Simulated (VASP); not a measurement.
Here is a VASP 6.6.1 calculation.

File INCAR:

```
SYSTEM = CsBr
PREC     = Accurate       ! precision mode
ENCUT    = 500            ! plane-wave cutoff, eV
EDIFF    = 1E-6           ! SCF threshold, eV
ISMEAR   = 0              ! smearing method
SIGMA    = 0.01           ! smearing width, eV
LREAL    = .False.        ! projectors in reciprocal space
LASPH    = .True.         ! aspherical terms in the spheres
NELM     = 120            ! most SCF steps
ALGO     = Normal         ! electronic algorithm
ISIF     = 2              ! what is computed and relaxed
LWAVE    = .False.        ! write WAVECAR
LCHARG   = .False.        ! write CHGCAR
GGA      = PS             ! functional
NBANDS   = 15             ! bands
GGA_COMPAT= .False.
```

File KPOINTS:

```
Automatic mesh
0
Gamma
  6 6 6
  0 0 0
```

The input POSCAR:

```
CsBr
1.0
    4.2421675942      0.0000000000      0.0000000000
    0.0000000000      4.2421675942      0.0000000000
    0.0000000000      0.0000000000      4.2421675942
Cs Br
1 1
Direct
    0.0000000000      0.0000000000      0.0000000000
    0.5000000000      0.5000000000      0.5000000000
```

Potentials or basis: VASP PAW PBE potentials, release 64 (Cs_sv, Br).

Command:

```sh
$ cat potpaw_PBE.64/Cs_sv/POTCAR potpaw_PBE.64/Br/POTCAR > POTCAR
$ mpirun -np 1 vasp_std > vasp.out
```

(1) What does it give for the pressure?

(2) What does it give for the band gap on the k mesh?

## Answers

(1) 0.1 GPa.

(2) 4.44 eV.

Caveat: the PAW data sets were made with another functional, which shifts forces and pressure a little; spin-orbit coupling is left out, which moves the levels of the heavy elements.

The PBEsol single point behind this (2 atoms in its input) took 19 s of wall time on one MPI rank of AMD EPYC 7R13. The host was shared with other jobs.
